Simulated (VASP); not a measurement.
# TaN (C2/m) in VASP: a series of runs

TaN is run at these levels: PBE; tasks: single point.

Program: VASP 6.6.1. These are calculated values, not measurements. Logs are shortened: lines on timing, memory, paths and dates and some standing lists are left out, and cuts for length are marked.

## Step 1: The cell of the first run

It takes space group C2/m (No. 12, monoclinic). Conventional cell: a = 4.408 Å, b = 4.416 Å, c = 2.634 Å, α = 90.00°, β = 125.90°, γ = 90.00°. Ta (site symmetry 2/m) has 6 N at 2.20 to 2.23 Å and 2 Ta at 2.63 Å within 2.9 Å. N (site symmetry 2/m) has 6 Ta at 2.20 to 2.23 Å and 2 N at 2.63 Å within 2.9 Å.

## Step 2: Single point, PBE (engineering shear strain xz -0.3000, normal strain along z -0.0133)

INCAR reads:

```
SYSTEM = TaN
  PREC = Accurate
  ENCUT = 700
  EDIFF = 1E-6
  ISMEAR = 0
  SIGMA = 0.15
  LREAL = .False.
  LASPH = .True.
  NELM = 120
  ALGO = Normal
  ISIF = 2
  LWAVE = .False.
  LCHARG = .False.
  GGA = PE
  NBANDS = 16
  GGA_COMPAT = .False.
```

KPOINTS reads:

```
Automatic mesh
0
Gamma
  18 18 18
  0 0 0
```

POSCAR reads:

```
TaN
1.0
   -0.3312168385      2.2081122570      2.1787443640
    1.8768954184      0.0000000000      1.8475275254
    2.2081122570      2.2081122570     -0.3312168385
Ta N
1 1
Direct
    0.5000000000      0.5000000000      0.5000000000
    0.0000000000      0.0000000000      0.0000000000
```

Potentials or basis: VASP PAW PBE potentials, release 64 (Ta_sv_GW, N).

Launch:

```bash
cat potpaw_PBE.64/Ta_sv_GW/POTCAR potpaw_PBE.64/N/POTCAR > POTCAR
mpirun -np 1 vasp_std > vasp.out
```

OUTCAR:

```text
SYSTEM = TaN
   PREC = Accurate
   ENCUT = 700
   EDIFF = 1E-6
   ISMEAR = 0
   LREAL = .False.
   LASPH = .True.
   NELM = 120
   ISIF = 2
   GGA = PE

 ion  position               nearest neighbor table
   1  0.500  0.500  0.500-   2 2.20   2 2.20   2 2.21   2 2.21   2 2.23   2 2.23
   2  0.000  0.000  0.000-   1 2.20   1 2.20   1 2.21   1 2.21   1 2.23   1 2.23

  LATTYP: Found a base centered monoclinic cell.
 ALAT       =     4.4075533338
 B/A-ratio  =     1.0019673455
 C/A-ratio  =     0.5975302831
 COS(beta)  =    -0.5864316076

  Lattice vectors:

 A1 = (   0.3312168385,  -2.2081122570,  -2.1787443640)
 A2 = (   0.3312168386,   2.2081122570,  -2.1787443639)
 A3 = (   1.8768954184,   0.0000000000,   1.8475275254)

Analysis of symmetry for initial positions (statically):
=====================================================================
 Subroutine PRICEL returns:
 Original cell was already a primitive cell.

 Routine SETGRP: Setting up the symmetry group for a
 base centered monoclinic supercell.

 Subroutine GETGRP returns: Found  4 space group operations
 (whereof  4 operations were pure point group operations)
 out of a pool of  4 trial point group operations.

The static configuration has the point symmetry C_2h.

Analysis of symmetry for dynamics (positions and initial velocities):
=====================================================================
 Subroutine PRICEL returns:
 Original cell was already a primitive cell.

 Routine SETGRP: Setting up the symmetry group for a
 base centered monoclinic supercell.

 Subroutine GETGRP returns: Found  4 space group operations
 (whereof  4 operations were pure point group operations)
 out of a pool of  4 trial point group operations.

The dynamic configuration has the point symmetry C_2h.

 Subroutine INISYM returns: Found  4 space group operations
 (whereof  4 operations are pure point group operations),
 and found     1 'primitive' translations

----------------------------------------------------------------------------------------

                                     Primitive cell

  volume of cell :      20.7616

  direct lattice vectors                    reciprocal lattice vectors
    -0.331216838  2.208112257  2.178744364    -0.196494997  0.226437763  0.199618439
     1.876895418  0.000000000  1.847527525     0.266948564 -0.226437763  0.270072005
     2.208112257  2.208112257 -0.331216838     0.196494997  0.226437763 -0.199618439

  length of vectors
     3.119678082  2.633646591  3.140258600     0.360183100  0.442124965  0.360183100

  position of ions in fractional coordinates (direct lattice)
     0.500000000  0.500000000  0.500000000
     0.000000000  0.000000000  0.000000000

  ion indices of the primitive-cell ions
   primitive index   ion index
                 1           1
                 2           2

----------------------------------------------------------------------------------------

 KPOINTS: Automatic mesh

Automatic generation of k-mesh.
 Grid dimensions read from file:
 generate k-points for:   18   18   18

 Generating k-lattice:

  Cartesian coordinates                     Fractional coordinates (reciprocal lattice)
    -0.010916389  0.012579876  0.011089913     0.055555556  0.000000000  0.000000000
     0.014830476 -0.012579876  0.015004000     0.000000000  0.055555556 -0.000000000
     0.010916389  0.012579876 -0.011089913     0.000000000 -0.000000000  0.055555556

  Length of vectors
     0.020010172  0.024562498  0.020010172

  Shift w.r.t. Gamma in fractional coordinates (k-lattice)
     0.000000000  0.000000000  0.000000000

 Subroutine IBZKPT returns following result:
 ===========================================

 Found   1550 irreducible k-points:

 Following reciprocal coordinates:
            Coordinates               Weight
  0.000000  0.000000  0.000000      1.000000
  0.055556  0.000000 -0.000000      4.000000
  0.111111  0.000000 -0.000000      4.000000
  0.166667  0.000000  0.000000      4.000000
  0.222222 -0.000000 -0.000000      4.000000
  0.277778  0.000000  0.000000      4.000000
[... 16 lines left out ...]
 -0.333333  0.055556  0.000000      4.000000
 -0.277778  0.055556 -0.000000      4.000000
 [... further k-points ...]
   k-points           NKPTS =   1550   k-points in BZ     NKDIM =   1550   number of bands    NBANDS=     16
   number of dos      NEDOS =    301   number of ions     NIONS =      2
   total plane-waves  NPLWV =  18816
   dimension x,y,z NGX =    28 NGY =   24 NGZ =   28
   dimension x,y,z NGXF=    56 NGYF=   48 NGZF=   56
   ions per type =               1   1
   NGX,Y,Z   is equivalent  to a cutoff of  14.92, 15.15, 14.82 a.u.
   NGXF,Y,Z  is equivalent  to a cutoff of  29.84, 30.30, 29.65 a.u.
 SYSTEM =  TaN
   PREC   = accura    normal or accurate (medium, high low for compatibility)
   ISTART =      0    job   : 0-new  1-cont  2-samecut
   ICHARG =      2    charge: 1-file 2-atom 10-const
   ISPIN  =      1    spin polarized calculation?
   LNONCOLLINEAR =      F non collinear calculations
   LSORBIT =      F    spin-orbit coupling
   LASPH  =      T    aspherical Exc in radial PAW
   ENCUT  =  700.0 eV  51.45 Ry    7.17 a.u.   6.73  5.68  6.77*2*pi/ulx,y,z
   NELM   =    120;   NELMIN=  2; NELMDL= -5     # of ELM steps
   EDIFF  = 0.1E-05   stopping-criterion for ELM
   LREAL  =      F    real-space projection
   EDIFFG = 0.1E-04   stopping-criterion for IOM
   NSW    =      0    number of steps for IOM
   IBRION =     -1    ionic relax: 0-MD 1-quasi-New 2-CG
   NFREE  =      0    steps in history (QN), initial steepest desc. (CG)
   ISIF   =      2    stress and relaxation
   ISYM   =      2    0-nonsym 1-usesym 2-fastsym
   POTIM  = 0.5000    time-step for ionic-motion
   TEBEG  =    0.0;   TEEND  =   0.0 temperature during run
   PSTRESS=    0.0 pullay stress
   NELECT =      18.0000    total number of electrons
   NUPDOWN=      -1.0000    fix difference up-down
   EMIN   =  10.00;   EMAX   =-10.00  energy-range for DOS
   EFERMI =   0.00;   METHOD = LEGACY
   ISMEAR =     0;   SIGMA  =   0.15  broadening in eV -4-tet -1-fermi 0-gaus
   EFERMI_NEDOS =   21; number of points for ismear=-14 and -15
   IALGO  =     38    algorithm
   IMIX   =      4    mixing-type and parameters
     AMIX     =   0.40;   BMIX     =  1.00
     AMIX_MAG =   1.60;   BMIX_MAG =  1.00
  volume/ion in A,a.u.               =      10.38        70.05
  Fermi-wavevector in a.u.,A,eV,Ry     =   1.561033  2.949925 33.155013  2.436825
  Thomas-Fermi vector in A             =   2.664158
   LORBIT       =      0    0 simple, 1 ext, 2 COOP (PROOUT), +10 PAW based schemes
   GGA     = PE    functional components
   LHFCALC =     F    Hartree Fock is set to
   AEXX    =    0.0000 exact exchange contribution
   IVDW    =     0    specifies the selected vdW correction
   LEPSILON=     F    determine dielectric tensor
   LRPA    =     F    only Hartree local field effects (RPA)
 non-spin polarized calculation
 Gauss-broadening in eV      SIGMA  =   0.15
  energy-cutoff  :      700.00
  volume of cell :       20.76
 maximum number of plane-waves:       887
   NGX = 13   NGY = 11   NGZ = 13

 number of electron      18.0000001 magnetization

 Free energy of the ion-electron system (eV)
  ---------------------------------------------------
  ext. energy  EPLUGINS =         0.00000000
  ---------------------------------------------------
  free energy    TOTEN  =       -23.94325622 eV

  energy without entropy =      -23.93566438  energy(sigma->0) =      -23.93946030

 E-fermi :  13.4960     XC(G=0): -13.9179

 val. band max:       13.4910704259   @ k =  -0.2222   0.3889  -0.0000
 cond. band min:      13.4967977729   @ k =   0.3889  -0.3333   0.2222
 fundamental gap:      0.0057273470
 Fermi energy:        13.4959782950

 k-point     1 :       0.0000    0.0000    0.0000
  band No.  band energies     occupation
      1     -55.5084      2.00000
      2     -21.8535      2.00000
      3     -21.8100      2.00000
      4     -21.0230      2.00000
      5      -4.7366      2.00000
      6       9.9405      2.00000
[... 8 lines left out ...]
     15      24.3044      0.00000
     16      33.8108      0.00000

 k-point     2 :       0.0556    0.0000   -0.0000
  band No.  band energies     occupation
      1     -55.5072      2.00000
      2     -21.8684      2.00000
      3     -21.8180      2.00000
      4     -21.0249      2.00000
      5      -4.6699      2.00000
      6       9.1824      2.00000
[... 8 lines left out ...]
     15      24.4108      0.00000
     16      32.6287      0.00000

 k-point     3 :       0.1111    0.0000   -0.0000
  band No.  band energies     occupation
      1     -55.5040      2.00000
      2     -21.9288      2.00000
      3     -21.8226      2.00000
      4     -21.0305      2.00000
      5      -4.4749      2.00000
      6       8.2831      2.00000
[... 8 lines left out ...]
     15      24.6992      0.00000
     16      31.1821      0.00000

 k-point     4 :       0.1667    0.0000    0.0000
  band No.  band energies     occupation
      1     -55.4990      2.00000
      2     -22.0293      2.00000
      3     -21.8202      2.00000
      4     -21.0391      2.00000
      5      -4.1666      2.00000
      6       7.3561      2.00000
[... 8 lines left out ...]
     15      25.0562      0.00000
     16      30.0111      0.00000
[... 324 lines left out ...]
 k-point    22 :      -0.3889    0.0556    0.0000
  band No.  band energies     occupation
      1     -55.4691      2.00000
      2     -22.5094      2.00000
      3     -21.7977      2.00000
      4     -21.1398      2.00000
      5      -2.2881      2.00000
      6       4.0685      2.00000
[... 8 lines left out ...]
     15      24.5623      0.00000
     16      26.3773      0.00000

 k-point    23 :      -0.3333    0.0556    0.0000
  band No.  band energies     occupation
      1     -55.4734      2.00000
      2     -22.4299      2.00000
      3     -21.8004      2.00000
      4     -21.1330      2.00000
      5      -2.6692      2.00000
      6       4.6053      2.00000
[... 8 lines left out ...]
     15      24.8196      0.00000
     16      27.3455      0.00000

 k-point    24 :      -0.2778    0.0556   -0.0000
  band No.  band energies     occupation
      1     -55.4791      2.00000
      2     -22.3226      2.00000
      3     -21.8050      2.00000
      4     -21.1236      2.00000
      5      -3.1155      2.00000
      6       5.3019      2.00000
[... 8 lines left out ...]
     15      25.2525      0.00000
     16      28.6199      0.00000

 [... further k-points ...]

------------------------ aborting loop because EDIFF is reached ----------------------------------------

  FORCE on cell =-STRESS in cart. coord.  units (eV):
  Direction    XX          YY          ZZ          XY          YZ          ZX
  --------------------------------------------------------------------------------------
  -------------------------------------------------------------------------------------
  Total        2.8748935     -0.7475448      3.7914725     -0.0000000     -0.0000000      3.9985337
  in kB      221.8563064    -57.6882303    292.5889540     -0.0000000     -0.0000000    308.5679191
  external PRESSURE =     152.2523433 kB  Pullay stress =       0.0000000 kB

 VOLUME and BASIS-vectors are now :
 -----------------------------------------------------------------------------
  energy-cutoff  :      700.00
  volume of cell :       20.76
      direct lattice vectors                 reciprocal lattice vectors
    -0.331216838  2.208112257  2.178744364    -0.196494997  0.226437763  0.199618439
     1.876895418  0.000000000  1.847527525     0.266948564 -0.226437763  0.270072005
     2.208112257  2.208112257 -0.331216838     0.196494997  0.226437763 -0.199618439

 POSITION                                       TOTAL-FORCE (eV/Angst)
 -----------------------------------------------------------------------------------
      1.87690      2.20811      1.84753         0.000000     -0.000000      0.000000
      0.00000      0.00000      0.00000        -0.000000      0.000000     -0.000000
 -----------------------------------------------------------------------------------
    total drift:                                0.000000      0.000000      0.000000

  FREE ENERGIE OF THE ION-ELECTRON SYSTEM (eV)
  ---------------------------------------------------
  free  energy   TOTEN  =       -23.9432562220 eV

  energy  without entropy=      -23.9356643807  energy(sigma->0) =      -23.93946030
```

It took 9.1 min on 1 thread of Intel Xeon Platinum 8488C (Sapphire Rapids), shared host; peak memory 0.9 GiB.

Results:

```yaml
Free_energy: -23.9433 eV
Pressure: 15.2 GPa
Band_gap_on_the_k_mesh: zero (bands 9 and 10 overlap by 3.86 eV)
```

Caveat: the cell differs from its parent crystal (engineering shear strain xz -0.3000, normal strain along z -0.0133); the stress differs along the axes, from -6 to 29 GPa; spin-orbit coupling is left out, which moves the levels of the heavy elements.

(Part 1 of 2 ends here.)
